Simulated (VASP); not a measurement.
Input of a VASP 6.6.1 run:

The input INCAR:

```
PREC = Accurate
ENCUT = 500
EDIFF = 1E-6
ISMEAR = 1
SIGMA = 0.2
LREAL = F
LASPH = T
NELM = 120
ALGO = Normal
ISIF = 2
LWAVE = F
LCHARG = F
GGA = PS
NBANDS = 14
GGA_COMPAT = F
```

The input KPOINTS:

```
regular mesh
0
Gamma
  16 16 16
```

The input POSCAR:

```
Bi
1.0
   -1.9950184617      1.9950184617      1.9950184617
    1.9950184617     -1.9950184617      1.9950184617
    1.9950184617      1.9950184617     -1.9950184617
Bi
1
Direct
    0.0000000000      0.0000000000      0.0000000000
```

Potentials or basis: VASP PAW PBE potentials, release 64 (Bi_d).

Command:

```sh
$ cat potpaw_PBE.64/Bi_d/POTCAR > POTCAR
$ mpirun -np 1 vasp_std > vasp.out
```

(1) Estimate the pressure.

(2) Predict the band gap on the k mesh.

Answers

(1) -3.0 GPa.

(2) zero (an odd number of electrons rules out a gap without spin polarisation).

Caveat: the cell stands under tension; the PAW data sets were made with another functional, which shifts forces and pressure a little; spin-orbit coupling is left out, which moves the levels of the heavy elements.

Run time: the PBEsol single point behind this took 51 s of wall time on one MPI rank of Intel Xeon 8481C. The host was shared, so the time is rough.
